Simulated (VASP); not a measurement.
TiC: relaxation of cell and atoms with r2SCAN

The system is TiC.

```
CELL_PARAMETERS angstrom
0.00000 2.16418 2.16418
2.16418 0.00000 2.16418
2.16418 2.16418 0.00000
ATOMIC_POSITIONS crystal
Ti 0.00000 0.00000 0.00000
C 0.50000 0.50000 0.50000
```

| Quantity | Value |
| --- | --- |
| Program | VASP 6.6.1 |
| Task | relaxation of cell and atoms |
| Functional | r2SCAN |
| Potentials or basis | VASP PAW PBE potentials, release 64 (Ti_sv, C) |
| Cutoff | 600 eV |
| k mesh | 16 × 16 × 16 |
| Occupations | fermi-dirac, width 0.15 eV |
| Spin | no spin polarisation |
| Dipole correction | no |
| Further INCAR settings | ALGO = Normal; EDIFF = 1e-07; IBRION = 2; EDIFFG = -0.001; NSW = 80; ISIF = 3 |

```yaml
Relaxed_volume: 10.17 Å³/atom
Relaxed_cell: a = 3.064 Å, b = 3.064 Å, c = 3.064 Å, α = 60.00°, β = 60.00°, γ = 60.00°
Space_group_after_relaxing_to_0.1_Å: Fm-3m (No. 225)
Energy_gained_by_relaxing: 0.1 meV/atom
Ionic_steps: 9
Pressure_after_relaxing: 0.0 GPa
Band_gap_on_the_k_mesh: zero (bands 8 and 9 overlap by 1.32 eV)
```

The path:
```csv
step,energy change (eV),largest force (eV/Å),pressure (GPa),volume (Å³)
1,0.0000,0.0000,0.80,20.27
2,0.0002,0.0000,-1.10,20.42
3,-0.0002,0.0000,0.02,20.33
4,-0.0002,0.0000,0.02,20.34
5,-0.0001,0.0000,-0.56,20.38
6,-0.0002,0.0000,-0.02,20.34
7,-0.0002,0.0000,0.02,20.33
8,-0.0002,0.0000,0.03,20.33
9,-0.0002,0.0000,-0.01,20.34
```

Final structure:
```yaml
crystal:
  lattice:
    - [0.00000, 2.16643, 2.16643]
    - [2.16643, 0.00000, 2.16643]
    - [2.16643, 2.16643, 0.00000]
  atoms:
    - { symbol: Ti, position: [0.00000, 0.00000, 0.00000] }
    - { symbol: C, position: [0.50000, 0.50000, 0.50000] }
```

Levels at points of the mesh, in eV from the Fermi level:
| k point | band 6 | band 7 | band 8 | band 9 | band 10 | band 11 |
| --- | --- | --- | --- | --- | --- | --- |
| (0.00, 0.00, 0.00) | 0.87 | 0.87 | 0.87 | 1.67 | 1.67 | 1.67 |
| (0.50, 0.00, 0.00) | -6.08 | -3.12 | -3.12 | 3.14 | 3.14 | 4.37 |
| (0.50, 0.50, 0.00) | -3.68 | -1.51 | -0.15 | -0.15 | 2.73 | 3.77 |

It took 24 min on 1 thread of Oxide Virtual Turin-like Processor, on a shared host, peak memory 0.15 GiB.

Caveat: the PAW data sets were made with another functional, which shifts forces and pressure a little.
